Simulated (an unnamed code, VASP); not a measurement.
# HgTe in VASP and in the unnamed code

```
Hg Te
1.0
     1.70566    4.26416    4.26416
     4.26416    1.70566    4.26416
     4.26416    4.26416    1.70566
Hg Te
1 1
Direct
  0.00000 0.00000 0.00000
  0.75000 0.75000 0.75000
```

Alike in both runs: task single point; functional PBE; k mesh 14 × 14 × 14; occupations gaussian, width 0.15 eV; no spin polarisation.

|  | VASP | unnamed code |
| --- | --- | --- |
| version | VASP 6.6.1 | unnamed code |
| potentials or method | VASP PAW PBE potentials, release 64 (Hg, Te), cutoff 520 eV | scalar-relativistic, plane waves, PAW |
| valence electrons in the cell | 18 | 36 |

The unnamed code gave:

| Quantity | Value |
| --- | --- |
| gap on the k mesh at the Fermi level (eV) | none |
| pressure (GPa) | 19.5 |
| traceless stress, the component that is largest in VASP (GPa) | -3.76 |
| rms of the force components (eV/Å) | 2.304 |

Task: Which values does VASP return?

Result: gap on the k mesh at the Fermi level (eV): none; pressure (GPa): 19.9; traceless stress, the component that is largest in VASP (GPa): -3.82; rms of the force components (eV/Å): 2.351.

Atom by atom the forces differ by 0.048 eV/Å (rms over components). A gap of «none» marks a metal or a gap that the smearing closes. VASP's potentials hold 18 valence electrons a cell and the unnamed code's 36, so a difference there can come from the potentials and not from the codes.

Spin-orbit coupling is off throughout.

Cost of the runs:

- unnamed code: 58 s of wall time on 1 thread of an Arm Neoverse V1, started by `dft run input.yaml --threads 1 --pin off --max-ram 2560MiB --backend cpu --events-out ev --progress --plain --runs-dir out`.

Each run was timed once on a shared host, so it is rough. A run may also have computed things that aren't shown. The unnamed code was a development build.
